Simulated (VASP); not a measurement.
# TaSi10N16 (a cell with a defect) in VASP: settings compared

Aim: see how the results for TaSi10N16 (a cell with a defect) move with the level of theory and the settings. Levels: PBE, PBEsol. Tasks: single point.

All numbers are computed with VASP 6.6.1; they aren't measurements. Logs are shortened: lines on timing, memory, paths and dates and some standing lists are left out, and cuts for length are marked.

**1. The cell of the first run**

The cell holds a defect, 27 atoms: a = 7.663 Å, b = 7.663 Å, c = 5.852 Å, α = 90.00°, β = 90.00°, γ = 120.00°.

**2. Single point, PBE**

Input file INCAR:

```
PREC = Accurate
ENCUT = 520
EDIFF = 1E-6
ISMEAR = -1
SIGMA = 0.01
LREAL = F
LASPH = T
NELM = 120
ALGO = Normal
ISIF = 2
LWAVE = F
LCHARG = T
GGA = PE
LELF = T
LVHAR = T
NELECT = 134.0
NBANDS = 84
GGA_COMPAT = F
```

Input file KPOINTS:

```
Automatic mesh
0
Gamma
  1 1 1
  0.25 0.25 0.25
```

Input file POSCAR:

```
TaSi10N16
1.0
    7.6633883300      0.0000000000      0.0000000000
   -3.8316941700      6.6366889800      0.0000000000
    0.0000000000      0.0000000000      5.8522780000
Si Ta N
10 1 16
Direct
    0.2308618166      0.8470137770      0.3734202305
    0.8155981042      0.5886805924      0.1275115434
    0.1807120993      0.4115761652      0.3759749622
    0.5273914928      0.6528918280      0.3760896184
    0.7718522121      0.1719232291      0.1388471293
    0.2108158446      0.8077976859      0.8749032428
    0.8179263741      0.5911271436      0.6241473833
    0.1729299729      0.4115100178      0.8755247102
    0.5897701163      0.7685149953      0.8751896270
    0.7732942798      0.1715738079      0.6131831058
    0.4616499032      0.1981923522     -0.1277635820
    0.3150222596      0.6789863159      0.3704952157
    0.6781353943      0.3336495061      0.1174910009
    0.9632686506      0.6762665862      0.3750956465
    0.2821930512      0.9644652656      0.1085611449
    0.6749408824      0.7087977174      0.1205723652
    0.3869721104      0.3963634589      0.3844477313
    0.0317166862      0.3246525499      0.1249460467
    0.7001835688      0.0314504719      0.3757232654
    0.3295869470      0.6692626419      0.8709449551
    0.6823980486      0.3358436725      0.6354870702
    0.9564782424      0.6579943724      0.8764850200
    0.2819953296      0.9629911872      0.6400934815
    0.6776200036      0.7114404508      0.6303726515
    0.3480949816      0.3480697991      0.8839128968
    0.0325869537      0.3228909787      0.6263171367
    0.6914306508      0.0323153610      0.8758005002
```

Potentials or basis: VASP PAW PBE potentials, release 64 (Si, Ta_pv, N).

Command:

```console
$ cat potpaw_PBE.64/Si/POTCAR potpaw_PBE.64/Ta_pv/POTCAR potpaw_PBE.64/N/POTCAR > POTCAR
$ mpirun -np 1 vasp_std > vasp.out
```

OUTCAR:

```text
PREC = Accurate
   ENCUT = 520
   EDIFF = 1E-6
   ISMEAR = -1
   LREAL = F
   LASPH = T
   NELM = 120
   ISIF = 2
   GGA = PE
   NELECT = 134.0

 ion  position               nearest neighbor table
   1  0.231  0.847  0.373-  12 1.70  15 1.74  23 1.74  14 1.80   6 2.93   6 2.95   7 3.13   2 3.13

   2  0.816  0.589  0.128-  13 1.70  16 1.73  22 1.74  14 1.75   4 2.89   7 2.91   7 2.95   6 3.02
                             5 3.04   9 3.08   1 3.13  11 3.23
   3  0.181  0.412  0.376-  17 1.64  26 1.77  18 1.77  12 1.78   4 2.36   8 2.92   8 2.93  10 3.05
                             5 3.06
   4  0.527  0.653  0.376-  17 1.71  12 1.74  16 1.79  24 1.80   3 2.36   2 2.89   7 2.89   9 3.02
                             9 3.03
   5  0.772  0.172  0.139-  19 1.67  13 1.72  18 1.74  27 1.80  10 2.78  11 2.93   2 3.04   3 3.06
                            10 3.08   8 3.09   9 3.09
   6  0.211  0.808  0.875-  22 1.70  20 1.71  23 1.72  15 1.72  11 2.63   8 2.90   1 2.93   1 2.95
                             7 3.00   2 3.02   9 3.07
   7  0.818  0.591  0.624-  21 1.70  24 1.73  22 1.74  14 1.75   4 2.89   2 2.91   2 2.95   6 3.00
                            10 3.06   9 3.07   1 3.13  11 3.23
   8  0.173  0.412  0.876-  25 1.64  20 1.72  26 1.74  18 1.74   6 2.90   3 2.92   3 2.93   9 2.99
                            10 3.08   5 3.09  11 3.34
   9  0.590  0.769  0.875-  24 1.73  16 1.73  20 1.74  27 1.77   8 2.99   4 3.02   4 3.03   6 3.07
[... 5 lines left out ...]
  12  0.315  0.679  0.370-   1 1.70   4 1.74   3 1.78
  13  0.678  0.334  0.117-   2 1.70   5 1.72  11 2.04
  14  0.963  0.676  0.375-   7 1.75   2 1.75   1 1.80
  15  0.282  0.964  0.109-   6 1.72   1 1.74  11 2.13
  16  0.675  0.709  0.121-   9 1.73   2 1.73   4 1.79
  17  0.387  0.396  0.384-   3 1.64   4 1.71
  18  0.032  0.325  0.125-   5 1.74   8 1.74   3 1.77
  19  0.700  0.031  0.376-   5 1.67  10 1.67
  20  0.330  0.669  0.871-   6 1.71   8 1.72   9 1.74
  21  0.682  0.336  0.635-   7 1.70  10 1.72  11 2.03
  22  0.956  0.658  0.876-   6 1.70   7 1.74   2 1.74
  23  0.282  0.963  0.640-   6 1.72   1 1.74  11 2.12
  24  0.678  0.711  0.630-   9 1.73   7 1.73   4 1.80
  25  0.348  0.348  0.884-   8 1.64  11 1.76
  26  0.033  0.323  0.626-  10 1.73   8 1.74   3 1.77
  27  0.691  0.032  0.876-   9 1.77  10 1.80   5 1.80  11 2.64

  LATTYP: Found a hexagonal cell.
 ALAT       =     7.6633883300
 C/A-ratio  =     0.7636671597

  Lattice vectors:

 A1 = (   7.6633883300,   0.0000000000,   0.0000000000)
 A2 = (  -3.8316941700,   6.6366889800,   0.0000000000)
 A3 = (   0.0000000000,   0.0000000000,   5.8522780000)

Analysis of symmetry for initial positions (statically):
=====================================================================
 Subroutine PRICEL returns:
 Original cell was already a primitive cell.

 Routine SETGRP: Setting up the symmetry group for a
 hexagonal supercell.

 Subroutine GETGRP returns: Found  1 space group operations
 (whereof  1 operations were pure point group operations)
 out of a pool of 24 trial point group operations.

The static configuration has the point symmetry C_1 .

Analysis of symmetry for dynamics (positions and initial velocities):
=====================================================================
 Subroutine PRICEL returns:
 Original cell was already a primitive cell.

 Routine SETGRP: Setting up the symmetry group for a
 hexagonal supercell.

 Subroutine GETGRP returns: Found  1 space group operations
 (whereof  1 operations were pure point group operations)
 out of a pool of 24 trial point group operations.

The dynamic configuration has the point symmetry C_1 .

 Subroutine INISYM returns: Found  1 space group operations
 (whereof  1 operations are pure point group operations),
 and found     1 'primitive' translations

----------------------------------------------------------------------------------------

                                     Primitive cell

  volume of cell :     297.6441

  direct lattice vectors                    reciprocal lattice vectors
     7.663388330  0.000000000  0.000000000     0.130490582  0.075338772  0.000000000
    -3.831694170  6.636688980  0.000000000     0.000000000  0.150677545  0.000000000
     0.000000000  0.000000000  5.852278000     0.000000000  0.000000000  0.170873632

  length of vectors
     7.663388330  7.663388339  5.852278000     0.150677545  0.150677545  0.170873632

  position of ions in fractional coordinates (direct lattice)
     0.230861817  0.847013777  0.373420231
     0.815598104  0.588680592  0.127511543
     0.180712099  0.411576165  0.375974962
     0.527391493  0.652891828  0.376089618
     0.771852212  0.171923229  0.138847129
     0.210815845  0.807797686  0.874903243
[... 19 lines left out ...]
     0.032586954  0.322890979  0.626317137
     0.691430651  0.032315361  0.875800500

  ion indices of the primitive-cell ions
   primitive index   ion index
                 1           1
                 2           2
                 3           3
                 4           4
                 5           5
                 6           6
[... 19 lines left out ...]
                26          26
                27          27

----------------------------------------------------------------------------------------

 KPOINTS: Automatic mesh

Automatic generation of k-mesh.
 Grid dimensions read from file:
 generate k-points for:    1    1    1

 Generating k-lattice:

  Cartesian coordinates                     Fractional coordinates (reciprocal lattice)
     0.130490582  0.075338772  0.000000000     1.000000000  0.000000000  0.000000000
     0.000000000  0.150677545  0.000000000     0.000000000  1.000000000  0.000000000
     0.000000000  0.000000000  0.170873632     0.000000000  0.000000000  1.000000000

  Length of vectors
     0.150677545  0.150677545  0.170873632

  Shift w.r.t. Gamma in fractional coordinates (k-lattice)
     0.250000000  0.250000000  0.250000000

 Subroutine IBZKPT returns following result:
 ===========================================

 Found      6 irreducible k-points:

 Following reciprocal coordinates:
            Coordinates               Weight
  0.250000  0.250000  0.250000      2.000000
 -0.250000  0.500000  0.250000      2.000000
  0.500000  0.250000  0.250000      2.000000
 -0.250000 -0.250000  0.250000      2.000000
  0.250000  0.500000  0.250000      2.000000
  0.500000 -0.250000  0.250000      2.000000
   k-points           NKPTS =      6   k-points in BZ     NKDIM =      6   number of bands    NBANDS=     84
   number of dos      NEDOS =    301   number of ions     NIONS =     27
   total plane-waves  NPLWV = 172800
   dimension x,y,z NGX =    60 NGY =   60 NGZ =   48
   dimension x,y,z NGXF=   120 NGYF=  120 NGZF=   96
   ions per type =              10   1  16
   NGX,Y,Z   is equivalent  to a cutoff of  13.02, 13.02, 13.64 a.u.
   NGXF,Y,Z  is equivalent  to a cutoff of  26.03, 26.03, 27.27 a.u.
 SYSTEM =  unknown system
   PREC   = accura    normal or accurate (medium, high low for compatibility)
   ISTART =      0    job   : 0-new  1-cont  2-samecut
   ICHARG =      2    charge: 1-file 2-atom 10-const
   ISPIN  =      1    spin polarized calculation?
   LNONCOLLINEAR =      F non collinear calculations
   LSORBIT =      F    spin-orbit coupling
   LASPH  =      T    aspherical Exc in radial PAW
   ENCUT  =  520.0 eV  38.22 Ry    6.18 a.u.  14.25 14.25 10.88*2*pi/ulx,y,z
   NELM   =    120;   NELMIN=  2; NELMDL= -5     # of ELM steps
   EDIFF  = 0.1E-05   stopping-criterion for ELM
   LREAL  =      F    real-space projection
   EDIFFG = 0.1E-04   stopping-criterion for IOM
   NSW    =      0    number of steps for IOM
   IBRION =     -1    ionic relax: 0-MD 1-quasi-New 2-CG
   NFREE  =      0    steps in history (QN), initial steepest desc. (CG)
   ISIF   =      2    stress and relaxation
   ISYM   =      2    0-nonsym 1-usesym 2-fastsym
   POTIM  = 0.5000    time-step for ionic-motion
   TEBEG  =    0.0;   TEEND  =   0.0 temperature during run
   PSTRESS=    0.0 pullay stress
   NELECT =     134.0000    total number of electrons
   NUPDOWN=      -1.0000    fix difference up-down
   EMIN   =  10.00;   EMAX   =-10.00  energy-range for DOS
   EFERMI =   0.00;   METHOD = LEGACY
   ISMEAR =    -1;   SIGMA  =   0.01  broadening in eV -4-tet -1-fermi 0-gaus
   EFERMI_NEDOS =   21; number of points for ismear=-14 and -15
   IALGO  =     38    algorithm
   IMIX   =      4    mixing-type and parameters
     AMIX     =   0.40;   BMIX     =  1.00
     AMIX_MAG =   1.60;   BMIX_MAG =  1.00
  volume/ion in A,a.u.               =      11.02        74.39
  Fermi-wavevector in a.u.,A,eV,Ry     =   1.254712  2.371062 21.419678  1.574302
  Thomas-Fermi vector in A             =   2.388504
   LORBIT       =      0    0 simple, 1 ext, 2 COOP (PROOUT), +10 PAW based schemes
   GGA     = PE    functional components
   LHFCALC =     F    Hartree Fock is set to
   AEXX    =    0.0000 exact exchange contribution
   IVDW    =     0    specifies the selected vdW correction
   LEPSILON=     F    determine dielectric tensor
   LRPA    =     F    only Hartree local field effects (RPA)
 non-spin polarized calculation
  energy-cutoff  :      520.00
  volume of cell :      297.64
 maximum number of plane-waves:      8005
 NGX is ok and might be reduce to    60
   NGX = 29   NGY = 29   NGZ = 21

 number of electron     133.9999994 magnetization

 Free energy of the ion-electron system (eV)
  ---------------------------------------------------
  ext. energy  EPLUGINS =         0.00000000
  ---------------------------------------------------
  free energy    TOTEN  =      -200.94727230 eV

  energy without entropy =     -200.94727230  energy(sigma->0) =     -200.94727230

 E-fermi :   6.8625     XC(G=0): -10.7526

 val. band max:        6.5969340298   @ k =   0.5000  -0.2500   0.2500
 cond. band min:       8.7741800228   @ k =   0.5000  -0.2500   0.2500
 fundamental gap:      2.1772459930
 Fermi energy:         6.8624994210

 k-point     1 :       0.2500    0.2500    0.2500
  band No.  band energies     occupation
      1     -28.4842      2.00000
      2     -28.3135      2.00000
      3     -28.1524      2.00000
      4     -11.9662      2.00000
      5     -11.4224      2.00000
      6     -11.1001      2.00000
[... 481 lines left out ...]
     78      11.8679      0.00000
     79      12.1513      0.00000
 [bands above 79 left out]

------------------------ aborting loop because EDIFF is reached ----------------------------------------

  FORCE on cell =-STRESS in cart. coord.  units (eV):
  Direction    XX          YY          ZZ          XY          YZ          ZX
  --------------------------------------------------------------------------------------
  -------------------------------------------------------------------------------------
  Total       56.1147881     51.6159576     29.8637426     -2.8272482     -0.0167233     -0.0892354
  in kB      302.0582230    277.8416342    160.7524384    -15.2186901     -0.0900191     -0.4803419
  external PRESSURE =     246.8840985 kB  Pullay stress =       0.0000000 kB

 VOLUME and BASIS-vectors are now :
 -----------------------------------------------------------------------------
  energy-cutoff  :      520.00
  volume of cell :      297.64
      direct lattice vectors                 reciprocal lattice vectors
     7.663388330  0.000000000  0.000000000     0.130490582  0.075338772  0.000000000
    -3.831694170  6.636688980  0.000000000     0.000000000  0.150677545  0.000000000
     0.000000000  0.000000000  5.852278000     0.000000000  0.000000000  0.170873632

 POSITION                                       TOTAL-FORCE (eV/Angst)
 -----------------------------------------------------------------------------------
     -1.47631      5.62137      2.18536         0.004891     -0.026836      0.043597
      3.99460      3.90689      0.74623         0.026545      0.006976      0.010924
     -0.19217      2.73150      2.20031        -0.031996      0.021177     -0.043229
      1.53992      4.33304      2.20098         0.003522      0.013404      0.030760
      5.25625      1.14100      0.81257         0.078665      0.082275     -0.082016
     -1.47967      5.36110      5.12018        -0.120414     -0.111248      0.023675
[... 19 lines left out ...]
     -0.98749      2.14293      3.66538        -0.059247     -0.068785      0.011336
      5.17488      0.21447      5.12543        -0.015795      0.140657      0.009053
 -----------------------------------------------------------------------------------
    total drift:                               -0.000037     -0.000221      0.000118

  FREE ENERGIE OF THE ION-ELECTRON SYSTEM (eV)
  ---------------------------------------------------
  free  energy   TOTEN  =      -200.9472722958 eV

  energy  without entropy=     -200.9472722958  energy(sigma->0) =     -200.94727230
```

Wall time 5 min (1 thread of Intel Xeon (Emerald Rapids), shared host); peak memory 0.48 GiB.

Results:

- Free energy: -200.9473 eV
- Largest force: 0.308 eV/Å

Forces on the atoms (eV/Å):
```
Si   0.005 -0.027  0.044
Si   0.027  0.007  0.011
Si  -0.032  0.021 -0.043
Si   0.004  0.013  0.031
Si   0.079  0.082 -0.082
Si  -0.120 -0.111  0.024
Si  -0.002 -0.039 -0.037
Si   0.043  0.025  0.033
Si   0.037 -0.102  0.020
Si   0.034  0.040  0.014
Ta   0.199 -0.080  0.120
N   -0.030  0.002  0.083
N    0.077  0.006  0.014
N    0.027  0.019 -0.014
N    0.034 -0.107  0.023
N   -0.039  0.023  0.013
N    0.046 -0.031 -0.104
N   -0.040 -0.111  0.070
N   -0.021 -0.006  0.044
N   -0.028  0.030  0.082
N    0.016  0.007 -0.131
N    0.077  0.135 -0.038
N   -0.050 -0.026 -0.144
N   -0.024 -0.014  0.020
N   -0.246  0.171 -0.072
N   -0.059 -0.069  0.011
N   -0.016  0.141  0.009
```

Caveat: the cell carries a net charge on a neutralising background, which shifts energy and pressure; the cell is charged against a uniform background, so pressure and absolute levels hang on convention; spin-orbit coupling is left out, which moves the levels of the heavy elements.

[end of part 1 of 2]
